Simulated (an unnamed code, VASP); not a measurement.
# Two plane-wave programs on Mg2Cl

```
Mg Cl
1.0
     3.60571    0.00000    0.00000
     0.00000   11.80812    0.00000
     0.00000    0.00000    3.42354
Mg Cl
4 2
Direct
  0.99945 0.82633 0.50000
  0.49945 0.67367 0.00000
  0.00055 0.17367 0.50000
  0.50055 0.32633 0.00000
  0.50000 0.50000 0.50000
  0.00000 0.00000 0.00000
```

Alike in both runs: functional PBE; k mesh 10 × 4 × 12; occupations gaussian, width 0.1 eV; no spin polarisation.

The unnamed code relaxed the structure, and its values are those at the end. VASP's run is a single point on that final structure, the one shown.

|  | VASP | unnamed code |
| --- | --- | --- |
| version | VASP 6.6.1 | unnamed code |
| potentials or method | VASP PAW PBE potentials, release 64 (Mg, Cl) | scalar-relativistic, plane waves, PAW |
| plane-wave cutoff (eV) | 520 | 420 |
| valence electrons in the cell | 22 | 54 |

```csv
,VASP,unnamed code,unnamed code less VASP
gap on the k mesh at the Fermi level (eV),none,none,-
pressure (GPa),-0.1,0.0,+0.13
rms of the force components (eV/Å),0.006,0.003,-0.0025
```

A gap of «none» marks a metal or a gap that the smearing closes. VASP's potentials hold 22 valence electrons a cell and the unnamed code's 54, so a difference there can come from the potentials and not from the codes.

Run times:

- unnamed code: 134 s of wall time on 1 thread of an Arm Neoverse V1, started by `dft run input.yaml --threads 1 --pin off --max-ram 2560MiB --backend cpu --events-out ev --progress --plain --runs-dir out`.

Each time is that of a single run on a shared host, so it is rough. The unnamed code's time covers its whole relaxation, of 4 steps. The unnamed code was a development build. These times show the scale of the cost.
